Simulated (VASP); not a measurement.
# GaAs (P6_3mc) in VASP: notebook, part 2 of 2

VASP 6.6.1.

### 3 Relaxation of cell and atoms, PBEsol

This run uses another cell than the first one, of 22.68 Å³/atom.

Input file INCAR:

```
SYSTEM = GaAs
  PREC = Accurate
  ENCUT = 600
  EDIFF = 1E-7
  ISMEAR = 0
  SIGMA = 0.03
  LREAL = .False.
  LASPH = .True.
  NELM = 80
  ALGO = Normal
  ISIF = 3
  LWAVE = .False.
  LCHARG = .False.
  GGA = PS
  IBRION = 2
  NSW = 90
  EDIFFG = -0.005
  KPAR = 4
```

Input file KPOINTS:

```
regular mesh
0
Gamma
  12 12 5
  0 0 0
```

Input file POSCAR:

```
GaAs                                    
1.0
    3.9903178739      0.0000000000      0.0000000000
   -1.9951589370      3.4557166546      0.0000000000
   -0.0000000000      0.0000000000      6.5784331285
  Ga              As            
     2     2
Direct
     0.3333333300000021    0.6666666699999979    0.0000184697504573
     0.6666666699999979    0.3333333300000021    0.5000184697504574
     0.3333333300000021    0.6666666699999979    0.3739815302495450
     0.6666666699999979    0.3333333300000021    0.8739815302495449
```

Potentials or basis: VASP PAW PBE potentials, release 64 (Ga_d, As).

Started as:

```bash
cat potpaw_PBE.64/Ga_d/POTCAR potpaw_PBE.64/As/POTCAR > POTCAR
mpirun -np 4 vasp_std > vasp.out
```

OUTCAR:

```text
SYSTEM = GaAs
   PREC = Accurate
   ENCUT = 600
   EDIFF = 1E-7
   ISMEAR = 0
   LREAL = .False.
   LASPH = .True.
   NELM = 80
   ISIF = 3
   GGA = PS
   IBRION = 2
   NSW = 90
   EDIFFG = -0.005

 ion  position               nearest neighbor table
   1  0.333  0.667  0.000-   4 2.45   4 2.45   4 2.45   3 2.46
   2  0.667  0.333  0.500-   3 2.45   3 2.45   3 2.45   4 2.46
   3  0.333  0.667  0.374-   2 2.45   2 2.45   2 2.45   1 2.46
   4  0.667  0.333  0.874-   1 2.45   1 2.45   1 2.45   2 2.46

  LATTYP: Found a hexagonal cell.
[... 804 lines left out ...]
  --------------------------------------------------------------------------------------
  -------------------------------------------------------------------------------------
  Total        0.0082355      0.0082355      0.0143600     -0.0000000     -0.0000000      0.0000000
  in kB        0.1454565      0.1454565      0.2536277     -0.0000000     -0.0000000      0.0000000
  external PRESSURE =       0.1815136 kB  Pullay stress =       0.0000000 kB

 VOLUME and BASIS-vectors are now :
 -----------------------------------------------------------------------------
  energy-cutoff  :      600.00
  volume of cell :       90.71
      direct lattice vectors                 reciprocal lattice vectors
     3.990317874  0.000000000  0.000000000     0.250606601  0.144687788  0.000000000
    -1.995158937  3.455716655  0.000000000     0.000000000  0.289375577  0.000000000
     0.000000000  0.000000000  6.578433129     0.000000000  0.000000000  0.152011882

 POSITION                                       TOTAL-FORCE (eV/Angst)
 -----------------------------------------------------------------------------------
     -0.00000      2.30381      0.00012         0.000000     -0.000000      0.000043
      1.99516      1.15191      3.28934        -0.000000      0.000000      0.000043
     -0.00000      2.30381      2.46021         0.000000      0.000000     -0.000043
      1.99516      1.15191      5.74943         0.000000      0.000000     -0.000043
 -----------------------------------------------------------------------------------
    total drift:                               -0.000009      0.000005      0.000577

  FREE ENERGIE OF THE ION-ELECTRON SYSTEM (eV)
  ---------------------------------------------------
  free  energy   TOTEN  =       -18.1411261509 eV

  energy  without entropy=      -18.1411261509  energy(sigma->0) =      -18.14112615

 reached required accuracy - stopping structural energy minimisation
```

OSZICAR:

```text
N       E                     dE             d eps       ncg     rms          rms(c)
DAV:   1     0.252617757631E+03    0.25262E+03   -0.19008E+04  2514   0.255E+03
DAV:   2     0.104620397151E+02   -0.24216E+03   -0.23689E+03  2698   0.509E+02
DAV:   3    -0.176608105343E+02   -0.28123E+02   -0.27787E+02  3000   0.135E+02
DAV:   4    -0.185277370474E+02   -0.86693E+00   -0.86503E+00  3166   0.249E+01
DAV:   5    -0.185444852984E+02   -0.16748E-01   -0.16743E-01  2950   0.313E+00    0.414E+00
DAV:   6    -0.182057784880E+02    0.33871E+00   -0.63988E-01  3586   0.134E+01    0.234E+00
DAV:   7    -0.181434287731E+02    0.62350E-01   -0.27102E-01  3220   0.354E+00    0.734E-01
DAV:   8    -0.181409727767E+02    0.24560E-02   -0.46576E-02  3098   0.311E+00    0.164E-01
DAV:   9    -0.181410122715E+02   -0.39495E-04   -0.56878E-03  2990   0.143E+00    0.589E-02
DAV:  10    -0.181410492026E+02   -0.36931E-04   -0.68071E-04  3070   0.311E-01    0.275E-02
DAV:  11    -0.181411276900E+02   -0.78487E-04   -0.18270E-04  3284   0.102E-01    0.107E-02
DAV:  12    -0.181411259389E+02    0.17511E-05   -0.17426E-05  3012   0.505E-02    0.696E-03
DAV:  13    -0.181411275949E+02   -0.16560E-05   -0.13468E-05  2962   0.155E-02    0.950E-03
DAV:  14    -0.181411260915E+02    0.15034E-05   -0.47737E-06  2558   0.126E-02    0.177E-03
DAV:  15    -0.181411261509E+02   -0.59445E-07   -0.40189E-07  2504   0.327E-03
   1 F= -.18141126E+02 E0= -.18141126E+02  d E =-.181411E+02
```

It took 38 s on 4 MPI ranks of Intel Xeon Platinum 8259CL at 2.50GHz (Skylake/Cascade Lake), shared host; peak memory 0.31 GiB.

What came out:

| Quantity | Value |
| --- | --- |
| Free energy | -18.1411 eV |
| Pressure after relaxing | 0.0 GPa |
| Band gap on the k mesh | 0.43 eV |

Final structure:
```yaml
crystal:
  lattice:
    - [3.99032, 0.00000, 0.00000]
    - [-1.99516, 3.45572, 0.00000]
    - [0.00000, 0.00000, 6.57843]
  atoms:
    - { symbol: Ga, position: [0.33333, 0.66667, 0.00002] }
    - { symbol: Ga, position: [0.66667, 0.33333, 0.50002] }
    - { symbol: As, position: [0.33333, 0.66667, 0.37398] }
    - { symbol: As, position: [0.66667, 0.33333, 0.87398] }
```

Levels at points of the mesh, in eV from the valence-band top:
| k point | band 14 | band 15 | band 16 | band 17 | band 18 | band 19 | band 20 | band 21 | band 22 |
| --- | --- | --- | --- | --- | --- | --- | --- | --- | --- |
| (0.00, 0.00, 0.00) | -1.26 | -1.26 | -0.19 | 0.00 | 0.00 | 0.43 | 0.64 | 3.43 | 3.43 |
| (0.50, 0.00, 0.00) | -5.88 | -4.17 | -2.75 | -2.47 | -1.23 | 1.22 | 2.24 | 3.70 | 4.50 |

Caveat: the relaxation stopped at its first step, so nothing moved; the PAW data sets were made with another functional, which shifts forces and pressure a little; an odd mesh through Γ misses points on the zone boundary, where band edges can lie.
